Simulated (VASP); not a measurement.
Wanted: the native input for a VASP 6.6.1 run.

| Quantity | Value |
| --- | --- |
| Task | single point |
| Functional | PBE |
| Potentials or basis | VASP PAW PBE potentials, release 64 (Sn_d, Rb_sv, I) |
| Cutoff | 400 eV |
| k mesh | 2 × 3 × 2 |
| Occupations | fermi-dirac, width 0.05 eV |
| Spin | no spin polarisation |
| Dipole correction | no |
| Further INCAR settings | ALGO = Normal; EDIFF = 1e-06; NBANDS = 42 |

The structure of RbSnI6 lies in POSCAR:

```
RbSnI6
1.0
    0.0568230000      5.8598250000      5.7185080000
    5.7252470000      0.1728700000      5.6024610000
    5.8183490000      5.8368790000      0.0797690000
Sn Rb I
1 1 6
Direct
   -0.0044850524      0.9872609722      0.0046348087
    0.7404831050      0.7526750805      0.7759236825
    0.7915185623      0.2411009227      0.2373134040
    0.2405785240      0.7498510602      0.2370277331
    0.2440074098      0.7672598537      0.7368309449
    0.7329274251      0.2595277701      0.7611283335
    0.2391050332      0.2469921630      0.7492508948
    0.7476379647      0.7430977057      0.2753375670
```

One way to write it, as run:

INCAR

```
SYSTEM = RbSnI6
PREC = Accurate
ENCUT = 400
EDIFF = 1E-6
ISMEAR = -1
SIGMA = 0.05
LREAL = .FALSE.
LASPH = .TRUE.
NELM = 120
ALGO = Normal
ISIF = 2
LWAVE = .FALSE.
LCHARG = .TRUE.
GGA = PE
LELF = .TRUE.
LVHAR = .TRUE.
NBANDS = 42
GGA_COMPAT = .FALSE.
```

KPOINTS

```
Automatic mesh
0
G
  2 3 2
  0 0 0
```

Potentials or basis: VASP PAW PBE potentials, release 64 (Sn_d, Rb_sv, I).

Run with:

```sh
$ cat potpaw_PBE.64/Sn_d/POTCAR potpaw_PBE.64/Rb_sv/POTCAR potpaw_PBE.64/I/POTCAR > POTCAR
$ mpirun -np 1 vasp_std > vasp.out
```

It gave:

```json
{"Pressure": "1.8 GPa", "Largest force": "0.966 eV/Å", "Band gap on the k mesh": "zero (an odd number of electrons rules out a gap without spin polarisation)"}
```

Caveat: the k points lie up to 0.47 Å⁻¹ apart, too coarse for converged energies and pressures of a metal; spin-orbit coupling is left out, which moves the levels of the heavy elements; an odd number of electrons without spin polarisation forces a metal; a magnetic or distorted state may lie lower.

It took 4.2 min on 1 thread of Intel Xeon 8481C (shared host), peak memory 0.41 GiB.
